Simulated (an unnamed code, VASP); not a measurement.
H3Pt: VASP beside the unnamed code

```xyz
4
Lattice="0.0000 2.3732 2.3732 2.3732 0.0000 2.3732 2.3732 2.3732 0.0000" Properties=species:S:1:pos:R:3 pbc="T T T"
H     2.3732    2.3732    2.3732
H     1.1866    1.1866    1.1866
H     3.5598    3.5598    3.5598
Pt    0.0000    0.0000    0.0000
```

Alike in both runs: task relaxation of cell and atoms; functional PBE; k mesh 16 × 16 × 16; occupations gaussian, width 0.1 eV; no spin polarisation.

```csv
,VASP,unnamed code
version,VASP 6.6.1,unnamed code
potentials or method,"VASP PAW PBE potentials, release 64 (H, Pt)","scalar-relativistic, plane waves, PAW"
plane-wave cutoff (eV),500,420
valence electrons in the cell,13,21
```

The unnamed code gave:

| Item | Value |
| --- | --- |
| gap on the k mesh at the Fermi level, each at its own relaxed structure (eV) | none |
| relaxed volume (Å³/atom) | 6.66 |
| relaxed length of the cell vector where the two differ most in proportion (Å) | 3.352 |

Problem. Which values does VASP return?

Solution. gap on the k mesh at the Fermi level, each at its own relaxed structure (eV): none; relaxed volume (Å³/atom): 6.64; relaxed length of the cell vector where the two differ most in proportion (Å): 3.349.

A gap of «none» marks a metal or a gap that the smearing closes. VASP's potentials hold 13 valence electrons a cell and the unnamed code's 21, so a difference there can come from the potentials and not from the codes.

Neither program's run includes spin-orbit coupling.

Time and hardware:

|  | VASP | unnamed code |
| --- | --- | --- |
| wall time | not given | 6.6 s |
| run on | 1 core | 1 thread |
| processor | Intel Xeon (Emerald Rapids) | Intel Xeon 6975P-C (Granite Rapids) |
| launch command | `mpirun -np 1 vasp_std > vasp.out` | `dft run input.yaml --threads 1 --pin off --max-ram 2560MiB --backend cpu --events-out ev --progress --plain --runs-dir out` |

Each time is that of a single run on a shared host, so it is rough. The unnamed code's time covers its whole relaxation, of 4 steps. The unnamed code was a development build. These times show the scale of the cost.
